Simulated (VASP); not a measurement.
# NiO (Fm-3m) in VASP: notebook

The runs below take NiO through single point, with PBE.

Everything below comes from runs of VASP 6.6.1. Logs are shortened: lines on timing, memory, paths and dates and some standing lists are left out, and cuts for length are marked.

**The experiment to reproduce.**

“Local correlations, non-local screening, multiplets, and band formation in NiO”, 2012, arxiv:1210.6675 quotes, for a bulk crystal of NiO: band gap 4.3 eV.

How close the calculation comes is told below.

## 1. The cell of the first run

Symmetry: Fm-3m, No. 225, cubic system. Conventional cell: a = 4.172 Å, b = 4.172 Å, c = 4.172 Å, α = 90.00°, β = 90.00°, γ = 90.00°. Within 2.8 Å of Ni (site symmetry m-3m) lie 6 O at 2.09 Å. Within 2.8 Å of O (site symmetry m-3m) lie 6 Ni at 2.09 Å.

## 2. Single point, PBE

File INCAR:

```
SYSTEM = NiO
  ALGO = Normal
  EDIFF = 1E-7
  ENCUT = 520
  GGA = PE
  ISIF = 2
  ISMEAR = -1
  LASPH = .True.
  LCHARG = .True.
  LELF = .True.
  LREAL = .False.
  LVHAR = .True.
  LWAVE = .False.
  NBANDS = 15
  NELM = 100
  PREC = Accurate
  SIGMA = 0.05
```

File KPOINTS:

```
k-points
0
Gamma
  11 11 11
  0 0 0
```

File POSCAR:

```
NiO
1.0
    0.0000000000      2.0859016414      2.0859016414
    2.0859016414      0.0000000000      2.0859016414
    2.0859016414      2.0859016414      0.0000000000
Ni O
1 1
Direct
    0.0000000000      0.0000000000      0.0000000000
    0.5000000000      0.5000000000      0.5000000000
```

Potentials or basis: VASP PAW PBE potentials, release 64 (Ni, O).

Launch:

```bash
$ cat potpaw_PBE.64/Ni/POTCAR potpaw_PBE.64/O/POTCAR > POTCAR
$ mpirun -np 1 vasp_std > vasp.out
```

OUTCAR:

```text
SYSTEM = NiO
   EDIFF = 1E-7
   ENCUT = 520
   GGA = PE
   ISIF = 2
   ISMEAR = -1
   LASPH = .True.
   LREAL = .False.
   NELM = 100
   PREC = Accurate

 ion  position               nearest neighbor table
   1  0.000  0.000  0.000-   2 2.09   2 2.09   2 2.09   2 2.09   2 2.09   2 2.09
   2  0.500  0.500  0.500-   1 2.09   1 2.09   1 2.09   1 2.09   1 2.09   1 2.09

  LATTYP: Found a face centered cubic cell.
 ALAT       =     4.1718032828

  Lattice vectors:

 A1 = (   0.0000000000,   2.0859016414,   2.0859016414)
 A2 = (   2.0859016414,   0.0000000000,   2.0859016414)
 A3 = (   2.0859016414,   2.0859016414,   0.0000000000)

Analysis of symmetry for initial positions (statically):
=====================================================================
 Subroutine PRICEL returns:
 Original cell was already a primitive cell.

 Routine SETGRP: Setting up the symmetry group for a
 face centered cubic supercell.

 Subroutine GETGRP returns: Found 48 space group operations
 (whereof 48 operations were pure point group operations)
 out of a pool of 48 trial point group operations.

The static configuration has the point symmetry O_h .

Analysis of symmetry for dynamics (positions and initial velocities):
=====================================================================
 Subroutine PRICEL returns:
 Original cell was already a primitive cell.

 Routine SETGRP: Setting up the symmetry group for a
 face centered cubic supercell.

 Subroutine GETGRP returns: Found 48 space group operations
 (whereof 48 operations were pure point group operations)
 out of a pool of 48 trial point group operations.

The dynamic configuration has the point symmetry O_h .

 Subroutine INISYM returns: Found 48 space group operations
 (whereof 48 operations are pure point group operations),
 and found     1 'primitive' translations

----------------------------------------------------------------------------------------

                                     Primitive cell

  volume of cell :      18.1515

  direct lattice vectors                    reciprocal lattice vectors
     0.000000000  2.085901641  2.085901641    -0.239704495  0.239704495  0.239704495
     2.085901641  0.000000000  2.085901641     0.239704495 -0.239704495  0.239704495
     2.085901641  2.085901641  0.000000000     0.239704495  0.239704495 -0.239704495

  length of vectors
     2.949910391  2.949910391  2.949910391     0.415180364  0.415180364  0.415180364

  position of ions in fractional coordinates (direct lattice)
     0.000000000  0.000000000  0.000000000
     0.500000000  0.500000000  0.500000000
[... 83 lines left out ...]
   ISIF   =      2    stress and relaxation
   ISYM   =      2    0-nonsym 1-usesym 2-fastsym
   POTIM  = 0.5000    time-step for ionic-motion
   TEBEG  =    0.0;   TEEND  =   0.0 temperature during run
   PSTRESS=    0.0 pullay stress
   NELECT =      16.0000    total number of electrons
   NUPDOWN=      -1.0000    fix difference up-down
   EMIN   =  10.00;   EMAX   =-10.00  energy-range for DOS
   EFERMI =   0.00;   METHOD = LEGACY
   ISMEAR =    -1;   SIGMA  =   0.05  broadening in eV -4-tet -1-fermi 0-gaus
   EFERMI_NEDOS =   21; number of points for ismear=-14 and -15
   IALGO  =     38    algorithm
   IMIX   =      4    mixing-type and parameters
     AMIX     =   0.40;   BMIX     =  1.00
     AMIX_MAG =   1.60;   BMIX_MAG =  1.00
  volume/ion in A,a.u.               =       9.08        61.25
  Fermi-wavevector in a.u.,A,eV,Ry     =   1.569680  2.966264 33.523312  2.463894
  Thomas-Fermi vector in A             =   2.671526
   LORBIT       =      0    0 simple, 1 ext, 2 COOP (PROOUT), +10 PAW based schemes
   GGA     = PE    functional components
   LHFCALC =     F    Hartree Fock is set to
   AEXX    =    0.0000 exact exchange contribution
   IVDW    =     0    specifies the selected vdW correction
   LEPSILON=     F    determine dielectric tensor
   LRPA    =     F    only Hartree local field effects (RPA)
 non-spin polarized calculation
  energy-cutoff  :      520.00
  volume of cell :       18.15
 maximum number of plane-waves:       531
 NGX is ok and might be reduce to    24
   NGX = 11   NGY = 11   NGZ = 11

 number of electron      16.0000001 magnetization

 Free energy of the ion-electron system (eV)
  ---------------------------------------------------
  ext. energy  EPLUGINS =         0.00000000
  ---------------------------------------------------
  free energy    TOTEN  =       -11.38526987 eV

  energy without entropy =      -11.36701365  energy(sigma->0) =      -11.37614176

 E-fermi :   7.9239     XC(G=0): -12.7062

 val. band max:        7.9195399939   @ k =   0.4545   0.2727   0.0000
 cond. band min:       7.9312060277   @ k =  -0.3636   0.4545   0.1818
 fundamental gap:      0.0116660338
 Fermi energy:         7.9238737449

 k-point     1 :       0.0000    0.0000    0.0000
  band No.  band energies     occupation
      1     -12.5645      2.00000
      2       4.7934      2.00000
      3       4.7934      2.00000
      4       4.7934      2.00000
      5       6.0513      2.00000
      6       6.0513      2.00000
      7       6.0513      2.00000
      8       6.3775      2.00000
      9       6.3776      2.00000
     10       9.5771      0.00000
     11      25.7805      0.00000
     12      27.0509      0.00000
     13      27.0509      0.00000
     14      27.0509      0.00000
[... 401 lines left out ...]
      2       1.4175      2.00000
      3       2.9378      2.00000
      4       3.1867      2.00000
      5       6.4114      2.00000
      6       6.7560      2.00000
      7       6.9004      2.00000
      8       7.1965      2.00000
      9       8.8126      0.00000
     10      13.2513      0.00000
     11      20.2691      0.00000
     12      21.3428      0.00000
     13      24.6036      0.00000
     14      28.4534      0.00000
     15      31.2376      0.00000

 [... further k-points ...]
[... 5 lines left out ...]
  --------------------------------------------------------------------------------------
  -------------------------------------------------------------------------------------
  Total       -0.1676825     -0.1676825     -0.1676825      0.0000000     -0.0000000     -0.0000000
  in kB      -14.8008587    -14.8008587    -14.8008587      0.0000000     -0.0000000     -0.0000000
  external PRESSURE =     -14.8008587 kB  Pullay stress =       0.0000000 kB

 VOLUME and BASIS-vectors are now :
 -----------------------------------------------------------------------------
  energy-cutoff  :      520.00
  volume of cell :       18.15
      direct lattice vectors                 reciprocal lattice vectors
     0.000000000  2.085901641  2.085901641    -0.239704495  0.239704495  0.239704495
     2.085901641  0.000000000  2.085901641     0.239704495 -0.239704495  0.239704495
     2.085901641  2.085901641  0.000000000     0.239704495  0.239704495 -0.239704495

 POSITION                                       TOTAL-FORCE (eV/Angst)
 -----------------------------------------------------------------------------------
      0.00000      0.00000      0.00000         0.000000      0.000000      0.000000
      2.08590      2.08590      2.08590        -0.000000     -0.000000     -0.000000
 -----------------------------------------------------------------------------------
    total drift:                                0.000000     -0.000000     -0.000000

  FREE ENERGIE OF THE ION-ELECTRON SYSTEM (eV)
  ---------------------------------------------------
  free  energy   TOTEN  =       -11.3852698650 eV

  energy  without entropy=      -11.3670136544  energy(sigma->0) =      -11.37614176
```

stdout:

```text
POSCAR found type information on POSCAR NiO
 POSCAR found :  2 types and       2 ions
 scaLAPACK will be used
 LDA part: xc-table for (Slater+PW92), standard interpolation
 POSCAR, INCAR and KPOINTS ok, starting setup
 FFT: planning ... GRIDC
 FFT: planning ... GRID_SOFT
 FFT: planning ... GRID
 WAVECAR not read
 entering main loop
```

Run time: 16 s. Hardware: 1 thread of AMD EPYC 7R13 (Zen 3), shared host; peak memory 0.11 GiB.

Results:

```
Free energy            : -11.3853 eV
Pressure               : -1.5 GPa
Band gap on the k mesh : zero (band 8 reaches 9.17 eV, above the bottom of band 9 at 6.38 eV)
```

Levels at points of the mesh, in eV from the Fermi level:
```tsv
k point	band 4	band 5	band 6	band 7	band 8	band 9	band 10	band 11	band 12	band 13
(0.00, 0.00, 0.00)	-3.13	-1.87	-1.87	-1.87	-1.55	-1.55	1.65	17.86	19.13	19.13
```

Caveat: the run has no spin polarisation; semilocal functionals often make such compounds metallic where correlation or magnetic order opens a gap, which also shifts bond lengths. Spin polarisation is off, so any magnetic state and its effect on volume and gap are missing.

## 3. Single point, PBE, collinear spin, ferromagnetic start

File INCAR:

```
PREC = Accurate
ENCUT = 520
EDIFF = 1E-7
ISMEAR = -1
SIGMA = 0.05
LREAL = False
LASPH = True
NELM = 150
ALGO = Normal
ISIF = 2
LWAVE = False
LCHARG = False
ISPIN = 2
MAGMOM = -0.88 0
LORBIT = 11
LMAXMIX = 4
GGA = PE
NBANDS = 19
```

File KPOINTS:

```
Automatic mesh
0
Gamma
  11 11 11
```

POSCAR is that of step 2.

Potentials or basis: VASP PAW PBE potentials, release 64 (Ni, O).

Launch:

```bash
$ cat potpaw_PBE.64/Ni/POTCAR potpaw_PBE.64/O/POTCAR > POTCAR
$ mpirun -np 1 vasp_std > vasp.out
```

It took 45 s on 1 thread of AMD EPYC 7R13 (Zen 3), shared host; peak memory 0.14 GiB.

The run converged. Its results:

* Free energy: -11.4737 eV
* Pressure: 5.1 GPa
* Net moment: -1.67 μB per cell
* Site moments: Ni -1.38; O -0.25 μB
* Valence electrons inside the program's atomic spheres: Ni 9.00; O 4.98

Levels at points of the mesh, in eV from the Fermi level:
Spin up:
```
           k point  band 5  band 6  band 7  band 8  band 9  band 10
(0.00, 0.00, 0.00)   -1.85   -1.85   -1.85   -0.64   -0.64     1.88
```
Spin down:
| k point | band 6 | band 7 | band 8 | band 9 | band 10 | band 11 | band 12 | band 13 |
| --- | --- | --- | --- | --- | --- | --- | --- | --- |
| (0.00, 0.00, 0.00) | -3.03 | -2.62 | -2.62 | -2.62 | 1.55 | 17.86 | 18.95 | 18.95 |

Caveat: a cell with one magnetic atom can't hold antiferromagnetic order, which such compounds often take; semilocal functionals often make such compounds metallic where correlation or magnetic order opens a gap, which also shifts bond lengths. With open d or f shells a metallic result of PBE can be an artefact of self-interaction; +U or a hybrid may open a gap.

## 4. Against experiment

Step 2. A measured gap of NiO is 4.3 eV (quoted in “Local correlations, non-local screening, multiplets, and band formation in NiO”, 2012, arxiv:1210.6675); the calculated 0.00 eV misses it by -4.30 eV. So large a miss can be the level of theory's own, or it may mean another phase, state or a wrong row. The value is that of PBE on a finite k mesh, which can miss the band edges, without temperature or zero-point motion. Semilocal functionals fall short of measured gaps as a rule.
